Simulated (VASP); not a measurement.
# Ga2AsN (Cm) in VASP: further runs, part 2 of 2

VASP 6.6.1. The steps go on from the part before.

## Step 3: Single point, LDA

This run uses another cell than the first one, of 16.35 Å³/atom.

Contents of INCAR:

```
PREC = Accurate
ENCUT = 600
EDIFF = 1E-6
ISMEAR = 0
SIGMA = 0.1
LREAL = F
LASPH = T
NELM = 120
ALGO = Normal
ISIF = 2
LWAVE = F
LCHARG = F
GGA = CA
NBANDS = 46
GGA_COMPAT = F
```

Contents of KPOINTS:

```
Automatic mesh
0
Gamma
  6 6 4
```

Contents of POSCAR:

```
Ga2AsN
1.0
   -2.5382500000      2.5382500000      0.0000000000
   -2.5382500000     -5.0765000000      2.5382500000
    2.5382500000      2.5382500000      5.0765000000
Ga N As
4 2 2
Direct
    0.0000000000      0.0000000000      0.0000000000
    0.7500000000      0.5000000000      0.2500000000
    0.5000000000      0.0000000000      0.5000000000
    0.2500000000      0.5000000000      0.7500000000
    0.1875000000      0.3750000000      0.0625000000
    0.9375000000      0.8750000000      0.3125000000
    0.6875000000      0.3750000000      0.5625000000
    0.4375000000      0.8750000000      0.8125000000
```

Potentials or basis: VASP PAW LDA potentials, release 64 (Ga_d, N, As).

Command:

```bash
$ cat potpaw_LDA.64/Ga_d/POTCAR potpaw_LDA.64/N/POTCAR potpaw_LDA.64/As/POTCAR > POTCAR
$ mpirun -np 1 vasp_std > vasp.out
```

OUTCAR:

```text
PREC = Accurate
   ENCUT = 600
   EDIFF = 1E-6
   ISMEAR = 0
   LREAL = F
   LASPH = T
   NELM = 120
   ISIF = 2
   GGA = CA

 ion  position               nearest neighbor table
   1  0.000  0.000  0.000-   5 2.20   6 2.20   8 2.20   8 2.20
   2  0.750  0.500  0.250-   5 2.20   6 2.20   7 2.20   5 2.20
   3  0.500  0.000  0.500-   6 2.20   7 2.20   8 2.20   6 2.20
   4  0.250  0.500  0.750-   5 2.20   7 2.20   8 2.20   7 2.20
   5  0.188  0.375  0.062-   1 2.20   2 2.20   4 2.20   2 2.20
   6  0.938  0.875  0.312-   1 2.20   2 2.20   3 2.20   3 2.20
   7  0.688  0.375  0.562-   2 2.20   3 2.20   4 2.20   4 2.20
   8  0.438  0.875  0.812-   1 2.20   3 2.20   4 2.20   1 2.20

  LATTYP: Found a base centered monoclinic cell.
 ALAT       =    11.9054478024
 B/A-ratio  =     0.3015113446
 C/A-ratio  =     0.5222329679
 COS(beta)  =    -0.1740776560

  Lattice vectors:

 A1 = (  -5.0765000000,  -2.5382500000,   2.5382500000)
 A2 = (  -2.5382500000,  -5.0765000000,   2.5382500000)
 A3 = (   2.5382500000,   2.5382500000,   5.0765000000)

Analysis of symmetry for initial positions (statically):
[... 194 lines left out ...]
  band No.  band energies     occupation
      1     -10.7270      2.00000
      2     -10.5729      2.00000
      3     -10.4746      2.00000
      4     -10.3761      2.00000
      5     -10.3576      2.00000
      6     -10.3070      2.00000
[... 1165 lines left out ...]
     45      11.0062      0.00000
     46      11.7424      0.00000

 [... further k-points ...]

------------------------ aborting loop because EDIFF is reached ----------------------------------------

  FORCE on cell =-STRESS in cart. coord.  units (eV):
  Direction    XX          YY          ZZ          XY          YZ          ZX
  --------------------------------------------------------------------------------------
  -------------------------------------------------------------------------------------
  Total        4.4331907      4.4331907      3.0437351     -0.4779576     -0.2468317     -0.2468317
  in kB       54.2917480     54.2917480     37.2755672     -5.8533810     -3.0228621     -3.0228620
  external PRESSURE =      48.6196877 kB  Pullay stress =       0.0000000 kB

 VOLUME and BASIS-vectors are now :
 -----------------------------------------------------------------------------
  energy-cutoff  :      600.00
  volume of cell :      130.83
      direct lattice vectors                 reciprocal lattice vectors
    -2.538250000  2.538250000  0.000000000    -0.246232641  0.147739584  0.049246528
    -2.538250000 -5.076500000  2.538250000    -0.098493056 -0.098493056  0.098493056
     2.538250000  2.538250000  5.076500000     0.049246528  0.049246528  0.147739584

 POSITION                                       TOTAL-FORCE (eV/Angst)
 -----------------------------------------------------------------------------------
      0.00000      0.00000      0.00000         0.024018      0.024018      5.080091
     -2.53825      0.00000      2.53825        -2.658356     -2.658356     -2.598869
      0.00000      2.53825      2.53825        -0.038170     -0.038170     -5.187647
      0.00000      0.00000      5.07650         2.559440      2.559440      2.532192
     -1.26913     -1.26913      1.26913        -0.036316     -0.036316      0.078314
     -3.80738     -1.26912      3.80737        -0.040373     -0.040373     -0.175752
     -1.26912      1.26913      3.80738         0.084164      0.084164     -0.171196
     -1.26912     -1.26912      6.34563         0.105593      0.105593      0.442868
 -----------------------------------------------------------------------------------
    total drift:                                0.000129      0.000133     -0.000108

  FREE ENERGIE OF THE ION-ELECTRON SYSTEM (eV)
  ---------------------------------------------------
  free  energy   TOTEN  =       -41.9538482797 eV

  energy  without entropy=      -41.9538482796  energy(sigma->0) =      -41.95384828
```

Run time: 11 min. Hardware: 1 thread of Oxide Virtual Turin-like, shared host; peak memory 0.38 GiB.

What came out:

* Free energy: -41.9538 eV
* Pressure: 4.9 GPa
* Largest force: 5.188 eV/Å
* Band gap on the k mesh: 0.80 eV

Forces in eV/Å, atoms in the order of the input:
```
Ga   0.024  0.024  5.080
Ga  -2.658 -2.658 -2.599
Ga  -0.038 -0.038 -5.188
Ga   2.559  2.559  2.532
N   -0.036 -0.036  0.078
N   -0.040 -0.040 -0.176
As   0.084  0.084 -0.171
As   0.106  0.106  0.443
```

Stress tensor (GPa, compression positive):
```
 5.43 -0.59 -0.30
-0.59  5.43 -0.30
-0.30 -0.30  3.73
```

Levels at points of the mesh, in eV from the valence-band top:
| k point | band 33 | band 34 | band 35 | band 36 | band 37 | band 38 | band 39 | band 40 |
| --- | --- | --- | --- | --- | --- | --- | --- | --- |
| (0.00, 0.00, 0.00) | -1.08 | -0.15 | -0.11 | 0.00 | 0.80 | 1.82 | 3.12 | 3.44 |
| (0.50, 0.00, 0.00) | -2.76 | -2.53 | -1.69 | -1.65 | 3.06 | 3.46 | 3.77 | 4.10 |
| (0.00, 0.50, 0.00) | -0.68 | -0.66 | -0.66 | -0.44 | 0.99 | 1.27 | 2.62 | 3.30 |
| (0.00, 0.00, 0.50) | -1.21 | -1.15 | -0.93 | -0.89 | 3.02 | 3.14 | 3.34 | 3.62 |
| (0.50, 0.00, 0.50) | -1.99 | -1.97 | -1.10 | -1.08 | 1.39 | 1.56 | 2.88 | 3.50 |
| (0.00, 0.50, 0.50) | -1.92 | -1.87 | -0.86 | -0.38 | 2.45 | 2.54 | 3.19 | 3.43 |

Caveat: the cell stands under pressure; forces of over 1 eV/Å act on the atoms, so gaps and moduli don't describe the material at rest. A k mesh can miss the band edges.
